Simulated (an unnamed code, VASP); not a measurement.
AlB2P3 in VASP and in the unnamed code

INCAR

```
SYSTEM = AlB2P3
PREC = Accurate
ENCUT = 600
EDIFF = 1E-6
ISMEAR = 0
SIGMA = 0.02
LREAL = .False.
LASPH = .True.
NELM = 60
ALGO = Normal
ISIF = 3
LWAVE = .False.
LCHARG = .False.
GGA = PE
IBRION = 2
NSW = 100
EDIFFG = -0.01
```

KPOINTS

```
Automatic mesh
0
Gamma
  12 12 12
  0 0 0
```

Contents of POSCAR:

```
AlB2P3
1.0
   -1.6978036118      1.6978036118      7.5401271696
    1.6978036118     -1.6978036118      7.5401271696
    1.6978036118      1.6978036118     -7.5401271696
Al B P
1 2 3
Direct
    0.0000000000      0.0000000000      0.0000000000
    0.6763958506      0.6763958506      0.0000000000
    0.3236041494      0.3236041494      0.0000000000
    0.3962104792      0.8962104792      0.5000000000
    0.1037895208      0.6037895208      0.5000000000
    0.7500000000      0.2500000000      0.5000000000
```

Input for the unnamed code:

```yaml
crystal:
  lattice:
    - [-1.6978036118, 1.6978036118, 7.5401271696]
    - [1.6978036118, -1.6978036118, 7.5401271696]
    - [1.6978036118, 1.6978036118, -7.5401271696]
  atoms:
    - { symbol: Al, position: [0.0, 0.0, 0.0] }
    - { symbol: B, position: [0.6763958506, 0.6763958506, 0.0] }
    - { symbol: B, position: [0.3236041494, 0.3236041494, 0.0] }
    - { symbol: P, position: [0.3962104792, 0.8962104792, 0.5] }
    - { symbol: P, position: [0.1037895208, 0.6037895208, 0.5] }
    - { symbol: P, position: [0.75, 0.25, 0.5] }
basis:
  ecutwfc: 420
kpoints:
  mp_grid: { grid: [12, 12, 12] }
hamiltonian:
  xc: pbe
scf:
  occupations: { method: gaussian, width: 0.02 }
output:
  forces: true
  stress: true
  eigenvalues: true
relax:
  adjacent_minimum: "off"
  f_tol: 0.01
  max_steps: 80
  cell: { stress_tol: 0.05 }
```

Alike in both runs: task relaxation of cell and atoms; functional PBE; k mesh 12 × 12 × 12; occupations gaussian, width 0.02 eV; no spin polarisation.

|  | VASP | unnamed code |
| --- | --- | --- |
| version | VASP 6.6.1 | unnamed code |
| potentials or method | VASP PAW PBE potentials, release 64 (Al, B, P) | scalar-relativistic, plane waves, PAW |
| plane-wave cutoff (eV) | 600 | 420 |
| valence electrons in the cell | 24 | 24 |

The unnamed code gave:

* gap on the k mesh at the Fermi level, each at its own relaxed structure (eV): 0.63
* relaxed volume (Å³/atom): 14.49
* relaxed length of the cell vector where the two differ most in proportion (Å): 7.916

Q: Estimate VASP's values.

A: gap on the k mesh at the Fermi level, each at its own relaxed structure (eV): 0.62; relaxed volume (Å³/atom): 14.47; relaxed length of the cell vector where the two differ most in proportion (Å): 7.911.

Time and hardware:

|  | VASP | unnamed code |
| --- | --- | --- |
| wall time | not given | 212 s |
| run on | 1 core | 1 thread |
| processor | Intel Xeon 6975P-C (Granite Rapids) | Intel Xeon at 2.5 GHz (Skylake/Cascade Lake) |
| launch command | `mpirun -np 1 vasp_std > vasp.out` | `dft run input.yaml --threads 1 --pin off --max-ram 2560MiB --backend cpu --events-out ev --progress --plain --runs-dir out` |

Each time is that of a single run on a host shared with other jobs, which can slow it. The unnamed code's time covers its whole relaxation, of 4 steps. The unnamed code was a development build.
